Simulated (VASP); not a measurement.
# GaAs (Imm2) in VASP: notebook

Runs on GaAs. Level: PBEsol. Tasks: single point.

Program: VASP 6.6.1. These are calculated values, not measurements. Logs are shortened: lines on timing, memory, paths and dates and some standing lists are left out, and cuts for length are marked.

### Step 1. The cell of the first run

It takes space group Imm2 (No. 44, orthorhombic). Conventional cell: a = 3.978 Å, b = 4.042 Å, c = 5.716 Å, α = 90.00°, β = 90.00°, γ = 90.00°. Ga (site symmetry mm2) has 4 As at 2.46 to 2.47 Å within 3.2 Å. As (site symmetry mm2) has 4 Ga at 2.46 to 2.47 Å within 3.2 Å.

### Step 2. Single point, PBEsol (strained cell)

File INCAR:

```
  PREC = Accurate
  ENCUT = 500
  EDIFF = 1E-6
  ISMEAR = 0
  SIGMA = 0.02
  LREAL = False
  LASPH = True
  NELM = 120
  ALGO = Normal
  ISIF = 2
  LWAVE = False
  LCHARG = False
  GGA = PS
  NBANDS = 16
  GGA_COMPAT = False
```

File KPOINTS:

```
Automatic mesh
0
Gamma
  10 10 10
```

File POSCAR:

```
GaAs
1.0
   -0.0226361465      2.8351773534      2.8578135000
    2.8351773534     -0.0226361465      2.8578135000
    2.8125412069      2.8125412069      0.0000000000
Ga As
1 1
Direct
   -0.0010500108     -0.0010500108      0.0010500108
    0.2510500108      0.2510500108      0.2489499892
```

Potentials or basis: VASP PAW PBE potentials, release 64 (Ga_d, As).

The run is started by

```console
$ cat potpaw_PBE.64/Ga_d/POTCAR potpaw_PBE.64/As/POTCAR > POTCAR
$ mpirun -np 1 vasp_std > vasp.out
```

OUTCAR:

```text
PREC = Accurate
   ENCUT = 500
   EDIFF = 1E-6
   ISMEAR = 0
   LREAL = False
   LASPH = True
   NELM = 120
   ISIF = 2
   GGA = PS

 ion  position               nearest neighbor table
   1  0.999  0.999  0.001-   2 2.46   2 2.46   2 2.47   2 2.47
   2  0.251  0.251  0.249-   1 2.46   1 2.46   1 2.47   1 2.47

  LATTYP: Found a body centered orthorhombic cell.
 ALAT       =     3.9775339195
 B/A-ratio  =     1.0160965795
 C/A-ratio  =     1.4369775634

  Lattice vectors:

 A1 = (   0.0226361465,  -2.8351773534,  -2.8578135000)
 A2 = (  -0.0226361465,   2.8351773534,  -2.8578135000)
 A3 = (   2.8351773534,  -0.0226361465,   2.8578135000)

Analysis of symmetry for initial positions (statically):
=====================================================================
 Subroutine PRICEL returns:
 Original cell was already a primitive cell.

 Routine SETGRP: Setting up the symmetry group for a
 body centered orthorhombic supercell.

 Subroutine GETGRP returns: Found  4 space group operations
 (whereof  4 operations were pure point group operations)
 out of a pool of  8 trial point group operations.

The static configuration has the point symmetry C_2v.

Analysis of symmetry for dynamics (positions and initial velocities):
=====================================================================
 Subroutine PRICEL returns:
 Original cell was already a primitive cell.

 Routine SETGRP: Setting up the symmetry group for a
 body centered orthorhombic supercell.

 Subroutine GETGRP returns: Found  4 space group operations
 (whereof  4 operations were pure point group operations)
 out of a pool of  8 trial point group operations.

The dynamic configuration has the point symmetry C_2v.

 Subroutine INISYM returns: Found  4 space group operations
 (whereof  4 operations are pure point group operations),
 and found     1 'primitive' translations

----------------------------------------------------------------------------------------

                                     Primitive cell

  volume of cell :      45.9406

  direct lattice vectors                    reciprocal lattice vectors
    -0.022636146  2.835177353  2.857813500    -0.174958933  0.174958933  0.174958933
     2.835177353 -0.022636146  2.857813500     0.174958933 -0.174958933  0.174958933
     2.812541207  2.812541207  0.000000000     0.177775173  0.177775173 -0.174958933

  length of vectors
     4.025647901  4.025647901  3.977533920     0.303037761  0.303037761  0.306298306

  position of ions in fractional coordinates (direct lattice)
     0.998949989  0.998949989  0.001050011
     0.251050011  0.251050011  0.248949989

  ion indices of the primitive-cell ions
   primitive index   ion index
                 1           1
                 2           2

----------------------------------------------------------------------------------------

 KPOINTS: Automatic mesh

Automatic generation of k-mesh.
 Grid dimensions read from file:
 generate k-points for:   10   10   10

 Generating k-lattice:

  Cartesian coordinates                     Fractional coordinates (reciprocal lattice)
    -0.017495893  0.017495893  0.017495893     0.100000000 -0.000000000  0.000000000
     0.017495893 -0.017495893  0.017495893    -0.000000000  0.100000000  0.000000000
     0.017777517  0.017777517 -0.017495893     0.000000000  0.000000000  0.100000000

  Length of vectors
     0.030303776  0.030303776  0.030629831

  Shift w.r.t. Gamma in fractional coordinates (k-lattice)
     0.000000000  0.000000000  0.000000000

 Subroutine IBZKPT returns following result:
 ===========================================

 Found    171 irreducible k-points:

 Following reciprocal coordinates:
            Coordinates               Weight
  0.000000  0.000000  0.000000      1.000000
  0.100000 -0.000000  0.000000      4.000000
  0.200000 -0.000000  0.000000      4.000000
  0.300000 -0.000000  0.000000      4.000000
  0.400000  0.000000  0.000000      4.000000
  0.500000 -0.000000  0.000000      2.000000
[... 16 lines left out ...]
  0.300000  0.300000  0.000000      2.000000
  0.400000  0.300000  0.000000      4.000000
 [... further k-points ...]
   k-points           NKPTS =    171   k-points in BZ     NKDIM =    171   number of bands    NBANDS=     16
   number of dos      NEDOS =    301   number of ions     NIONS =      2
   total plane-waves  NPLWV =  27000
   dimension x,y,z NGX =    30 NGY =   30 NGZ =   30
   dimension x,y,z NGXF=    60 NGYF=   60 NGZF=   60
   ions per type =               1   1
   NGX,Y,Z   is equivalent  to a cutoff of  12.39, 12.39, 12.54 a.u.
   NGXF,Y,Z  is equivalent  to a cutoff of  24.78, 24.78, 25.08 a.u.
 SYSTEM =  unknown system
   PREC   = accura    normal or accurate (medium, high low for compatibility)
   ISTART =      0    job   : 0-new  1-cont  2-samecut
   ICHARG =      2    charge: 1-file 2-atom 10-const
   ISPIN  =      1    spin polarized calculation?
   LNONCOLLINEAR =      F non collinear calculations
   LSORBIT =      F    spin-orbit coupling
   LASPH  =      T    aspherical Exc in radial PAW
   ENCUT  =  500.0 eV  36.75 Ry    6.06 a.u.   7.34  7.34  7.25*2*pi/ulx,y,z
   NELM   =    120;   NELMIN=  2; NELMDL= -5     # of ELM steps
   EDIFF  = 0.1E-05   stopping-criterion for ELM
   LREAL  =      F    real-space projection
   EDIFFG = 0.1E-04   stopping-criterion for IOM
   NSW    =      0    number of steps for IOM
   IBRION =     -1    ionic relax: 0-MD 1-quasi-New 2-CG
   NFREE  =      0    steps in history (QN), initial steepest desc. (CG)
   ISIF   =      2    stress and relaxation
   ISYM   =      2    0-nonsym 1-usesym 2-fastsym
   POTIM  = 0.5000    time-step for ionic-motion
   TEBEG  =    0.0;   TEEND  =   0.0 temperature during run
   PSTRESS=    0.0 pullay stress
   NELECT =      18.0000    total number of electrons
   NUPDOWN=      -1.0000    fix difference up-down
   EMIN   =  10.00;   EMAX   =-10.00  energy-range for DOS
   EFERMI =   0.00;   METHOD = LEGACY
   ISMEAR =     0;   SIGMA  =   0.02  broadening in eV -4-tet -1-fermi 0-gaus
   EFERMI_NEDOS =   21; number of points for ismear=-14 and -15
   IALGO  =     38    algorithm
   IMIX   =      4    mixing-type and parameters
     AMIX     =   0.40;   BMIX     =  1.00
     AMIX_MAG =   1.60;   BMIX_MAG =  1.00
  volume/ion in A,a.u.               =      22.97       155.01
  Fermi-wavevector in a.u.,A,eV,Ry     =   1.197936  2.263770 19.525034  1.435050
  Thomas-Fermi vector in A             =   2.333838
   LORBIT       =      0    0 simple, 1 ext, 2 COOP (PROOUT), +10 PAW based schemes
   GGA     = PS    functional components
   LHFCALC =     F    Hartree Fock is set to
   AEXX    =    0.0000 exact exchange contribution
   IVDW    =     0    specifies the selected vdW correction
   LEPSILON=     F    determine dielectric tensor
   LRPA    =     F    only Hartree local field effects (RPA)
 non-spin polarized calculation
 Gauss-broadening in eV      SIGMA  =   0.02
  energy-cutoff  :      500.00
  volume of cell :       45.94
 maximum number of plane-waves:      1195
 NGX is ok and might be reduce to    30
   NGX = 15   NGY = 15   NGZ = 15

 number of electron      17.9999989 magnetization

 Free energy of the ion-electron system (eV)
  ---------------------------------------------------
  ext. energy  EPLUGINS =         0.00000000
  ---------------------------------------------------
  free energy    TOTEN  =        -9.08785721 eV

  energy without entropy =       -9.08785721  energy(sigma->0) =       -9.08785721

 E-fermi :   3.8078     XC(G=0):  -9.6987

 val. band max:        3.7255906504   @ k =   0.0000   0.0000   0.0000
 cond. band min:       3.9770468774   @ k =   0.0000   0.0000   0.0000
 fundamental gap:      0.2514562269
 Fermi energy:         3.8077899295

 k-point     1 :       0.0000    0.0000    0.0000
  band No.  band energies     occupation
      1     -11.0973      2.00000
      2     -11.0954      2.00000
      3     -11.0952      2.00000
      4     -11.0205      2.00000
      5     -11.0194      2.00000
      6      -8.9842      2.00000
[... 8 lines left out ...]
     15      13.6366      0.00000
     16      13.7959      0.00000

 k-point     2 :       0.1000   -0.0000    0.0000
  band No.  band energies     occupation
      1     -11.1042      2.00000
      2     -11.0942      2.00000
      3     -11.0932      2.00000
      4     -11.0206      2.00000
      5     -11.0195      2.00000
      6      -8.8705      2.00000
[... 8 lines left out ...]
     15      12.9572      0.00000
     16      13.1266      0.00000

 k-point     3 :       0.2000   -0.0000    0.0000
  band No.  band energies     occupation
      1     -11.1241      2.00000
      2     -11.0890      2.00000
      3     -11.0879      2.00000
      4     -11.0205      2.00000
      5     -11.0195      2.00000
      6      -8.5443      2.00000
[... 8 lines left out ...]
     15      12.5072      0.00000
     16      12.6408      0.00000

 k-point     4 :       0.3000   -0.0000    0.0000
  band No.  band energies     occupation
      1     -11.1467      2.00000
      2     -11.0832      2.00000
      3     -11.0823      2.00000
      4     -11.0195      2.00000
      5     -11.0187      2.00000
      6      -8.0568      2.00000
[... 8 lines left out ...]
     15      12.8241      0.00000
     16      12.9956      0.00000
[... 324 lines left out ...]
 k-point    22 :      -0.2000    0.2000    0.0000
  band No.  band energies     occupation
      1     -11.1529      2.00000
      2     -11.0792      2.00000
      3     -11.0783      2.00000
      4     -11.0231      2.00000
      5     -11.0180      2.00000
      6      -7.8905      2.00000
[... 8 lines left out ...]
     15      13.9646      0.00000
     16      14.6769      0.00000

 k-point    23 :       0.3000    0.3000    0.0000
  band No.  band energies     occupation
      1     -11.1723      2.00000
      2     -11.0661      2.00000
      3     -11.0645      2.00000
      4     -11.0339      2.00000
      5     -11.0128      2.00000
      6      -7.7242      2.00000
[... 8 lines left out ...]
     15      15.2046      0.00000
     16      15.8062      0.00000

 k-point    24 :       0.4000    0.3000    0.0000
  band No.  band energies     occupation
      1     -11.1838      2.00000
      2     -11.0606      2.00000
      3     -11.0602      2.00000
      4     -11.0357      2.00000
      5     -11.0117      2.00000
      6      -7.2993      2.00000
[... 8 lines left out ...]
     15      15.8771      0.00000
     16      16.2142      0.00000

 [... further k-points ...]

------------------------ aborting loop because EDIFF is reached ----------------------------------------

  FORCE on cell =-STRESS in cart. coord.  units (eV):
  Direction    XX          YY          ZZ          XY          YZ          ZX
  --------------------------------------------------------------------------------------
  -------------------------------------------------------------------------------------
  Total       -0.1773631     -0.1773631     -0.3204605      0.2494825      0.0000000      0.0000000
  in kB       -6.1855338     -6.1855338    -11.1760510      8.7006978      0.0000000      0.0000000
  external PRESSURE =      -7.8490395 kB  Pullay stress =       0.0000000 kB

 VOLUME and BASIS-vectors are now :
 -----------------------------------------------------------------------------
  energy-cutoff  :      500.00
  volume of cell :       45.94
      direct lattice vectors                 reciprocal lattice vectors
    -0.022636146  2.835177353  2.857813500    -0.174958933  0.174958933  0.174958933
     2.835177353 -0.022636146  2.857813500     0.174958933 -0.174958933  0.174958933
     2.812541207  2.812541207  0.000000000     0.177775173  0.177775173 -0.174958933

 POSITION                                       TOTAL-FORCE (eV/Angst)
 -----------------------------------------------------------------------------------
      2.81254      2.81254      5.70963         0.000000      0.000000     -0.000785
      1.40627      1.40627      1.43491        -0.000000     -0.000000      0.000785
 -----------------------------------------------------------------------------------
    total drift:                                0.000001      0.000001     -0.000276

  FREE ENERGIE OF THE ION-ELECTRON SYSTEM (eV)
  ---------------------------------------------------
  free  energy   TOTEN  =        -9.0878572112 eV

  energy  without entropy=       -9.0878572112  energy(sigma->0) =       -9.08785721
```

It took 2.8 min on 1 thread of Intel Xeon 8259CL, shared host; peak memory 0.27 GiB.

Results:

* Free energy: -9.0879 eV
* Pressure: -0.8 GPa
* Band gap on the k mesh: 0.25 eV

Stress tensor (GPa, compression positive):
```
-0.62  0.87  0.00
 0.87 -0.62  0.00
 0.00  0.00 -1.12
```

Levels at points of the mesh, in eV from the valence-band top:
```csv
k point,band 6,band 7,band 8,band 9,band 10,band 11,band 12,band 13
"(0.00, 0.00, 0.00)",-12.71,-0.12,-0.11,0.00,0.25,3.52,3.63,3.69
"(0.50, 0.00, 0.00)",-11.01,-6.68,-1.22,-1.10,0.88,4.49,4.59,7.53
"(0.50, 0.50, 0.00)",-10.28,-6.88,-2.77,-2.59,1.28,1.61,9.88,9.95
"(0.00, 0.00, 0.50)",-10.95,-6.65,-1.25,-1.23,0.73,4.46,4.47,7.45
"(0.50, 0.00, 0.50)",-10.25,-6.83,-2.74,-2.73,1.29,1.48,9.88,9.90
```

Caveat: the cell differs from its parent crystal (strained cell); semilocal functionals underestimate gaps, and a narrow one can read as zero; the PAW data sets were made with another functional, which shifts forces and pressure a little. A k mesh can miss the band edges.

### Step 3. Single point, PBEsol (strained cell)

File INCAR:

```
SYSTEM = GaAs
PREC = Accurate
ENCUT = 500
EDIFF = 1E-6
ISMEAR = 0
SIGMA = 0.02
LREAL = .FALSE.
LASPH = .TRUE.
NELM = 120
ALGO = Normal
ISIF = 2
LWAVE = .FALSE.
LCHARG = .FALSE.
GGA = PS
NBANDS = 16
GGA_COMPAT = .FALSE.
```

File KPOINTS:

```
regular mesh
0
G
  10 10 10
  0 0 0
```

File POSCAR:

```
GaAs
1.0
   -0.0216200431      2.8361934569      2.8578135000
    2.8361934569     -0.0216200431      2.8578135000
    2.8145734138      2.8145734138      0.0000000000
Ga As
1 1
Direct
   -0.0010122795     -0.0010122795      0.0010122795
    0.2510122795      0.2510122795      0.2489877205
```

Potentials or basis: VASP PAW PBE potentials, release 64 (Ga_d, As).

The run is started by

```console
$ cat potpaw_PBE.64/Ga_d/POTCAR potpaw_PBE.64/As/POTCAR > POTCAR
$ mpirun -np 1 vasp_std > vasp.out
```

Wall time 2.8 min (1 thread of Intel Xeon 8259CL, shared host); peak memory 0.26 GiB.

Results (log left out):

| Quantity | Value |
| --- | --- |
| Free energy | -9.0879 eV |
| Pressure | -0.8 GPa |
| Band gap on the k mesh | 0.25 eV |

Stress tensor (GPa, compression positive):
```
-0.67  0.83  0.00
 0.83 -0.67  0.00
 0.00  0.00 -1.15
```

Levels at points of the mesh, in eV from the valence-band top:
```
           k point  band 6  band 7  band 8  band 9  band 10  band 11  band 12  band 13
(0.00, 0.00, 0.00)  -12.70   -0.12   -0.11    0.00     0.25     3.53     3.63     3.69
(0.50, 0.00, 0.00)  -11.01   -6.67   -1.21   -1.10     0.88     4.50     4.59     7.53
(0.50, 0.50, 0.00)  -10.28   -6.87   -2.76   -2.59     1.29     1.61     9.88     9.95
(0.00, 0.00, 0.50)  -10.95   -6.65   -1.24   -1.22     0.74     4.46     4.47     7.45
(0.50, 0.00, 0.50)  -10.25   -6.83   -2.73   -2.72     1.29     1.48     9.88     9.90
```

Caveat: the cell differs from its parent crystal (strained cell); semilocal functionals underestimate gaps, and a narrow one can read as zero; the PAW data sets were made with another functional, which shifts forces and pressure a little. A k mesh can miss the band edges.
